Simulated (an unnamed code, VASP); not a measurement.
**One calculation of AlGaN2, two programs**

File POSCAR:

```
AlGaN2
1.0
    3.0466507372      0.0000000000      0.0000000000
    0.0000000000      3.0466507372      0.0000000000
    0.0000000000      0.0000000000      4.4901955091
Al Ga N
1 1 2
Direct
    0.5000000000      0.5000000000      0.5000000000
    0.0000000000      0.0000000000      0.0000000000
    0.5000000000      0.0000000000      0.7382648100
    0.0000000000      0.5000000000      0.2617351900
```

File INCAR.step1:

```
PREC = Accurate
ENCUT = 1460
ISMEAR = 0
SIGMA = 0.05
LREAL = F
LASPH = T
NELM = 120
NBANDS = 21
GGA = PE
ALGO = Normal
EDIFF = 1E-5
LWAVE = T
LCHARG = F
GGA_COMPAT = F
```

The input INCAR.step2:

```
PREC = Accurate
ENCUT = 1460
EDIFF = 1E-6
ISMEAR = 0
SIGMA = 0.05
LREAL = F
LASPH = T
NELM = 120
ALGO = Normal
ISIF = 2
LWAVE = F
LCHARG = F
METAGGA = R2SCAN
LMIXTAU = T
NBANDS = 21
ISTART = 1
GGA_COMPAT = F
```

Contents of KPOINTS:

```
Automatic mesh
0
Gamma
  8 8 6
```

Input for the unnamed code:

```yaml
crystal:
  lattice:
    - [3.0466507372, 0.0, 0.0]
    - [0.0, 3.0466507372, 0.0]
    - [0.0, 0.0, 4.4901955091]
  atoms:
    - { symbol: Al, position: [0.5, 0.5, 0.5] }
    - { symbol: Ga, position: [0.0, 0.0, 0.0] }
    - { symbol: "N", position: [0.5, 0.0, 0.73826481] }
    - { symbol: "N", position: [0.0, 0.5, 0.26173519] }
basis:
  ecutwfc: 500
kpoints:
  mp_grid: { grid: [8, 8, 6] }
hamiltonian:
  xc: r2scan
scf:
  occupations: { method: gaussian, width: 0.05 }
output:
  forces: true
  stress: true
  eigenvalues: true
```

Change from the starting cell: strain -0.030 along x and y, +0.015 along z, atoms carried along.

Alike in both runs: task single point; functional r2SCAN; k mesh 8 × 8 × 6; occupations gaussian, width 0.05 eV; no spin polarisation.

```csv
,VASP,unnamed code
version,VASP 6.6.1,unnamed code
potentials or method,"VASP PAW PBE potentials, release 64 (Al, Ga_d, N_h)","scalar-relativistic, plane waves, PAW"
plane-wave cutoff (eV),1460,500
valence electrons in the cell,26,26
```

|  | VASP | unnamed code | unnamed code less VASP |
| --- | --- | --- | --- |
| gap on the k mesh at the Fermi level (eV) | 3.64 | 3.63 | -0.007 |
| least direct gap on the mesh (eV) | 3.64 | 3.63 | -0.007 |
| pressure (GPa) | 10.1 | 9.7 | -0.36 |
| traceless stress, the component that is largest in VASP (GPa) | -4.60 | -4.66 | -0.058 |
| rms of the force components (eV/Å) | 0.033 | 0.073 | +0.0404 |

VASP's potentials were made for PBE, not for r2SCAN. Atom by atom the forces differ by 0.040 eV/Å (rms over components).

Time and hardware:

- unnamed code: 13 s of wall time on 1 thread of an Intel Xeon Platinum 8259CL (Skylake/Cascade Lake), started by `dft run input.yaml --threads 1 --pin off --max-ram 2560MiB --backend cpu --events-out ev --progress --plain --runs-dir out`.

Each time is that of a single run on a host shared with other jobs, which can slow it. A time includes anything else that the run computed. The unnamed code was a development build.
